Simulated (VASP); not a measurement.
# Nd3Si2I (P-62m) in VASP: single point with PBE

Aim: the single point of Nd3Si2I with PBE.

All numbers are computed with VASP 6.6.1; they aren't measurements. Logs are shortened: lines on timing, memory, paths and dates and some standing lists are left out, and cuts for length are marked.

## 1. The cell of the first run

Symmetry: P-62m, No. 189, hexagonal system. Conventional cell: a = 8.819 Å, b = 8.819 Å, c = 3.536 Å, α = 90.00°, β = 90.00°, γ = 120.00°. Within 3.7 Å of Nd (site symmetry m2m) lie 2 Si at 2.82 Å and 1 I at 3.20 Å and 2 Nd at 3.54 Å. Si (site symmetry -6) has 3 Nd at 2.82 Å and 2 Si at 3.54 Å within 3.7 Å. I (site symmetry -62m) has 3 Nd at 3.20 Å and 2 I at 3.54 Å within 4.2 Å.

The cell was built from a structure type or drawn by symmetry, and may not be a known phase.

## 2. Single point, PBE

Contents of INCAR:

```
SYSTEM = Nd3Si2I
ALGO = Normal
EDIFF = 1E-6
ENCUT = 500
GGA = PE
GGA_COMPAT = .False.
ISIF = 2
ISMEAR = 0
LASPH = .True.
LCHARG = .False.
LMAXMIX = 6
LREAL = .False.
LWAVE = .False.
NBANDS = 33
NELM = 200
PREC = Accurate
SIGMA = 0.15
```

Contents of KPOINTS:

```
k-points
0
Gamma
  2 2 3
  0 0 0
```

Contents of POSCAR:

```
Nd3Si2I
1.0
    8.8188214644      0.0000000040      0.0000000000
   -4.4094107356      7.6373234176      0.0000000000
    0.0000000000      0.0000000000      3.5355070460
Nd Si I
3 2 1
Direct
    0.3626645201      0.0000000000      0.5000000000
    0.0000000000      0.3626645201      0.5000000000
    0.6373354799      0.6373354799      0.5000000000
    0.3333333333      0.6666666667      0.5000000000
    0.6666666667      0.3333333333      0.5000000000
    0.0000000000      0.0000000000      0.5000000000
```

Potentials or basis: VASP PAW PBE potentials, release 64 (Nd_3, Si, I), 4f in core.

Started as:

```bash
$ cat potpaw_PBE.64/Nd_3/POTCAR potpaw_PBE.64/Si/POTCAR potpaw_PBE.64/I/POTCAR > POTCAR
$ mpirun -np 1 vasp_std > vasp.out
```

OUTCAR:

```text
SYSTEM = Nd3Si2I
   EDIFF = 1E-6
   ENCUT = 500
   GGA = PE
   ISIF = 2
   ISMEAR = 0
   LASPH = .True.
   LREAL = .False.
   NELM = 200
   PREC = Accurate

 ion  position               nearest neighbor table
   1  0.363  0.000  0.500-   4 2.82   5 2.82   6 3.20
   2  0.000  0.363  0.500-   5 2.82   4 2.82   6 3.20
   3  0.637  0.637  0.500-   5 2.82   4 2.82   6 3.20
   4  0.333  0.667  0.500-   1 2.82   2 2.82   3 2.82
   5  0.667  0.333  0.500-   2 2.82   1 2.82   3 2.82
   6  0.000  0.000  0.500-   2 3.20   1 3.20   3 3.20

  LATTYP: Found a hexagonal cell.
 ALAT       =     8.8188214644
 C/A-ratio  =     0.4009047082

  Lattice vectors:

 A1 = (   8.8188214644,   0.0000000040,   0.0000000000)
 A2 = (  -4.4094107356,   7.6373234176,   0.0000000000)
 A3 = (   0.0000000000,   0.0000000000,   3.5355070460)

Analysis of symmetry for initial positions (statically):
=====================================================================
 Subroutine PRICEL returns:
 Original cell was already a primitive cell.

 Routine SETGRP: Setting up the symmetry group for a
 hexagonal supercell.

 Subroutine GETGRP returns: Found 12 space group operations
 (whereof 12 operations were pure point group operations)
 out of a pool of 24 trial point group operations.

The static configuration has the point symmetry D_3h.

Analysis of symmetry for dynamics (positions and initial velocities):
=====================================================================
 Subroutine PRICEL returns:
 Original cell was already a primitive cell.

 Routine SETGRP: Setting up the symmetry group for a
 hexagonal supercell.

 Subroutine GETGRP returns: Found 12 space group operations
 (whereof 12 operations were pure point group operations)
 out of a pool of 24 trial point group operations.

The dynamic configuration has the point symmetry D_3h.

 Subroutine INISYM returns: Found 12 space group operations
 (whereof 12 operations are pure point group operations),
 and found     1 'primitive' translations

----------------------------------------------------------------------------------------

                                     Primitive cell

  volume of cell :     238.1241

  direct lattice vectors                    reciprocal lattice vectors
     8.818821464  0.000000004  0.000000000     0.113393837  0.065467962  0.000000000
[... 74 lines left out ...]
   LREAL  =      F    real-space projection
   EDIFFG = 0.1E-04   stopping-criterion for IOM
   NSW    =      0    number of steps for IOM
   IBRION =     -1    ionic relax: 0-MD 1-quasi-New 2-CG
   NFREE  =      0    steps in history (QN), initial steepest desc. (CG)
   ISIF   =      2    stress and relaxation
   ISYM   =      2    0-nonsym 1-usesym 2-fastsym
   POTIM  = 0.5000    time-step for ionic-motion
   TEBEG  =    0.0;   TEEND  =   0.0 temperature during run
   PSTRESS=    0.0 pullay stress
   NELECT =      48.0000    total number of electrons
   NUPDOWN=      -1.0000    fix difference up-down
   EMIN   =  10.00;   EMAX   =-10.00  energy-range for DOS
   EFERMI =   0.00;   METHOD = LEGACY
   ISMEAR =     0;   SIGMA  =   0.15  broadening in eV -4-tet -1-fermi 0-gaus
   EFERMI_NEDOS =   21; number of points for ismear=-14 and -15
   IALGO  =     38    algorithm
   IMIX   =      4    mixing-type and parameters
     AMIX     =   0.40;   BMIX     =  1.00
     AMIX_MAG =   1.60;   BMIX_MAG =  1.00
  volume/ion in A,a.u.               =      39.69       267.82
  Fermi-wavevector in a.u.,A,eV,Ry     =   0.959888  1.813926 12.536215  0.921386
  Thomas-Fermi vector in A             =   2.089124
   LORBIT       =      0    0 simple, 1 ext, 2 COOP (PROOUT), +10 PAW based schemes
   GGA     = PE    functional components
   LHFCALC =     F    Hartree Fock is set to
   AEXX    =    0.0000 exact exchange contribution
   IVDW    =     0    specifies the selected vdW correction
   LEPSILON=     F    determine dielectric tensor
   LRPA    =     F    only Hartree local field effects (RPA)
 non-spin polarized calculation
 Gauss-broadening in eV      SIGMA  =   0.15
  energy-cutoff  :      500.00
  volume of cell :      238.12
 maximum number of plane-waves:      6103
   NGX = 33   NGY = 33   NGZ = 13

 number of electron      48.0000001 magnetization

 Free energy of the ion-electron system (eV)
  ---------------------------------------------------
  ext. energy  EPLUGINS =         0.00000000
  ---------------------------------------------------
  free energy    TOTEN  =       -25.83773999 eV

  energy without entropy =      -25.78275950  energy(sigma->0) =      -25.81024974

 E-fermi :   2.2992     XC(G=0):  -8.1482

 val. band max:        2.1370018129   @ k =   0.0000   0.0000   0.3333
 cond. band min:       2.3274632344   @ k =   0.5000  -0.0000   0.3333
 fundamental gap:      0.1904614215
 Fermi energy:         2.2992172080

 k-point     1 :       0.0000    0.0000    0.0000
  band No.  band energies     occupation
      1     -35.6758      2.00000
      2     -35.6739      2.00000
      3     -35.6739      2.00000
      4     -16.9935      2.00000
      5     -16.9524      2.00000
      6     -16.9524      2.00000
[... 133 lines left out ...]
     32       4.9653      0.00000
     33       5.1160      0.00000

------------------------ aborting loop because EDIFF is reached ----------------------------------------

  FORCE on cell =-STRESS in cart. coord.  units (eV):
  Direction    XX          YY          ZZ          XY          YZ          ZX
  --------------------------------------------------------------------------------------
  -------------------------------------------------------------------------------------
  Total        0.6316231      0.6316231      0.1039981      0.0000000      0.0000000      0.0000000
  in kB        4.2497672      4.2497672      0.6997336      0.0000000      0.0000000      0.0000000
  external PRESSURE =       3.0664227 kB  Pullay stress =       0.0000000 kB

 VOLUME and BASIS-vectors are now :
 -----------------------------------------------------------------------------
  energy-cutoff  :      500.00
  volume of cell :      238.12
      direct lattice vectors                 reciprocal lattice vectors
     8.818821464  0.000000004  0.000000000     0.113393837  0.065467962  0.000000000
    -4.409410736  7.637323418  0.000000000    -0.000000000  0.130935924  0.000000000
     0.000000000  0.000000000  3.535507046     0.000000000  0.000000000  0.282844861

 POSITION                                       TOTAL-FORCE (eV/Angst)
 -----------------------------------------------------------------------------------
      3.19827      0.00000      1.76775        -0.068127     -0.000000     -0.000000
     -1.59914      2.76979      1.76775         0.034064     -0.059000      0.000000
      2.81027      4.86754      1.76775         0.034064      0.059000     -0.000000
     -0.00000      5.09155      1.76775        -0.000000     -0.000000      0.000000
      4.40941      2.54577      1.76775        -0.000000     -0.000000      0.000000
      0.00000      0.00000      1.76775        -0.000000     -0.000000      0.000000
 -----------------------------------------------------------------------------------
    total drift:                               -0.000000     -0.000000      0.000000

  FREE ENERGIE OF THE ION-ELECTRON SYSTEM (eV)
  ---------------------------------------------------
  free  energy   TOTEN  =       -25.8377399932 eV

  energy  without entropy=      -25.7827594967  energy(sigma->0) =      -25.81024974
```

OSZICAR:

```text
N       E                     dE             d eps       ncg     rms          rms(c)
DAV:   1     0.344301700777E+03    0.34430E+03   -0.19633E+04   264   0.120E+03
DAV:   2    -0.126069518262E+01   -0.34556E+03   -0.33298E+03   309   0.298E+02
DAV:   3    -0.258954697594E+02   -0.24635E+02   -0.24148E+02   408   0.616E+01
DAV:   4    -0.280261185270E+02   -0.21306E+01   -0.21204E+01   464   0.164E+01
DAV:   5    -0.280732455070E+02   -0.47127E-01   -0.47104E-01   384   0.242E+00    0.952E+00
DAV:   6    -0.259852173814E+02    0.20880E+01   -0.55356E+00   334   0.705E+00    0.517E+00
DAV:   7    -0.258624131095E+02    0.12280E+00   -0.53164E-01   368   0.295E+00    0.271E+00
DAV:   8    -0.258340250768E+02    0.28388E-01   -0.20471E-01   350   0.194E+00    0.689E-01
DAV:   9    -0.258361080700E+02   -0.20830E-02   -0.16413E-02   415   0.436E-01    0.488E-01
DAV:  10    -0.258375492786E+02   -0.14412E-02   -0.94124E-03   302   0.329E-01    0.123E-01
DAV:  11    -0.258375925406E+02   -0.43262E-04   -0.88170E-04   351   0.104E-01    0.838E-02
DAV:  12    -0.258377212441E+02   -0.12870E-03   -0.29604E-04   318   0.667E-02    0.141E-02
DAV:  13    -0.258377357988E+02   -0.14555E-04   -0.35382E-05   416   0.186E-02    0.125E-02
DAV:  14    -0.258377393314E+02   -0.35326E-05   -0.49549E-06   286   0.991E-03    0.347E-03
DAV:  15    -0.258377399932E+02   -0.66180E-06   -0.11328E-06   261   0.416E-03
   1 F= -.25837740E+02 E0= -.25810250E+02  d E =-.549805E-01
```

stdout:

```text
POSCAR found type information on POSCAR NdSiI
 POSCAR found :  3 types and       6 ions
 scaLAPACK will be used
 LDA part: xc-table for (Slater+PW92), standard interpolation
 POSCAR, INCAR and KPOINTS ok, starting setup
 FFT: planning ... GRIDC
 FFT: planning ... GRID_SOFT
 FFT: planning ... GRID
 WAVECAR not read
 entering main loop
```

Wall time 40 s (1 thread of AMD EPYC 7R13 (Zen 3), shared host); peak memory 0.3 GiB.

What came out:

```
Free energy            : -25.8377 eV
Pressure               : 0.3 GPa
Largest force          : 0.068 eV/Å
Band gap on the k mesh : zero (bands 24 and 25 overlap by 0.34 eV)
```

Forces in eV/Å, atoms in the order of the input:
```
Nd  -0.068  0.000  0.000
Nd   0.034 -0.059  0.000
Nd   0.034  0.059  0.000
Si   0.000  0.000  0.000
Si   0.000  0.000  0.000
I    0.000  0.000  0.000
```

Stress tensor (GPa, compression positive):
```
0.42 0.00 0.00
0.00 0.42 0.00
0.00 0.00 0.07
```

Caveat: the k points lie up to 0.59 Å⁻¹ apart; spin-orbit coupling is left out, which moves the levels of the heavy elements; the 4f electrons are frozen in the core, so they carry no moment and show no levels; the run has no spin polarisation. Spin polarisation is off, so any magnetic state and its effect on volume and gap are missing.
